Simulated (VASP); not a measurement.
PtS2, a slab with vacuum:

```
Pt S
1.0
     3.53800    0.00000    0.00000
    -1.76900    3.06400    0.00000
     0.00000    0.00000   29.68496
Pt S
1 2
Cartesian
  0.0000 0.0000 9.0000
  0.0000 2.0427 10.2397
  1.7690 1.0213 7.7603
```

Base run:

- Program: VASP 6.6.1
- Functional: r2SCAN
- Potentials or basis: VASP PAW PBE potentials, release 64 (Pt, S)
- Cutoff: 440 eV
- k mesh: 12 × 12 × 1
- Occupations: gaussian, width 0.01 eV
- Spin: no spin polarisation

Its results: band gap on the k mesh 2.05 eV (least direct gap 2.21 eV); largest force 0.007 eV/Å.

Problem. The run is repeated on the same cell with these changes: functional from r2SCAN to PBE; cutoff from 440 eV to 400 eV; further incar settings from ALGO = Normal; EDIFF = 1e-06; NBANDS = 18 to ALGO = Normal; EDIFF = 1e-06; NBANDS = 18; NELMDL = -8. What comes out?

Solution. Band gap on the k mesh 1.83 eV (least direct gap 1.98 eV); largest force 0.084 eV/Å.

Caveats: spin-orbit coupling is left out, which moves the levels of the heavy elements; the PAW data sets were made with another functional, which shifts forces and pressure a little (at least some runs).

A k mesh can miss the band edges.

Wall-clock times with 3 atoms in the input: PBE single point, 2.8 min; r2SCAN single point, 8.9 min. They ran on one MPI rank of Intel Xeon 8481C. Launch command: `mpirun -np 1 vasp_std > vasp.out`. Each time covers all that its run computed. The hosts were shared with other jobs, which can slow a run.
